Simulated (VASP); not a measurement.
**BN: single point with PBE**

The system is BN.

```
CELL_PARAMETERS angstrom
2.45614 0.00000 0.00000
-1.22807 2.12708 0.00000
0.00000 0.00000 4.95320
ATOMIC_POSITIONS crystal
B 0.33333 0.66667 0.25000
B 0.66667 0.33333 0.75000
N 0.33333 0.66667 0.75000
N 0.66667 0.33333 0.25000
```

```
Program             : VASP 6.6.1
Task                : single point
Functional          : PBE
Potentials or basis : VASP PAW PBE potentials, release 64 (B, N)
Cutoff              : 600 eV
k mesh              : 7 × 7 × 3
Occupations         : gaussian, width 0.01 eV
Spin                : no spin polarisation
```

```json
{
 "Pressure": "39.9 GPa",
 "Band gap on the k mesh": "4.04 eV (least direct gap 4.56 eV)"
}
```

Stress tensor (GPa, compression positive):
```
40.04  0.00  0.00
 0.00 40.04  0.00
 0.00  0.00 39.70
```

Levels at points of the mesh, in eV from the valence-band top:
| k point | band 4 | band 5 | band 6 | band 7 | band 8 | band 9 | band 10 | band 11 | band 12 | band 13 |
| --- | --- | --- | --- | --- | --- | --- | --- | --- | --- | --- |
| (0.00, 0.00, 0.00) | -1.98 | -1.98 | -1.93 | -1.54 | -1.54 | 8.33 | 11.04 | 11.04 | 11.95 | 11.95 |

Run time: 4.8 s on 1 thread of Intel Xeon 8481C (shared host), peak memory 0.13 GiB.

Caveat: the k points lie up to 0.42 Å⁻¹ apart. A k mesh can miss the band edges.
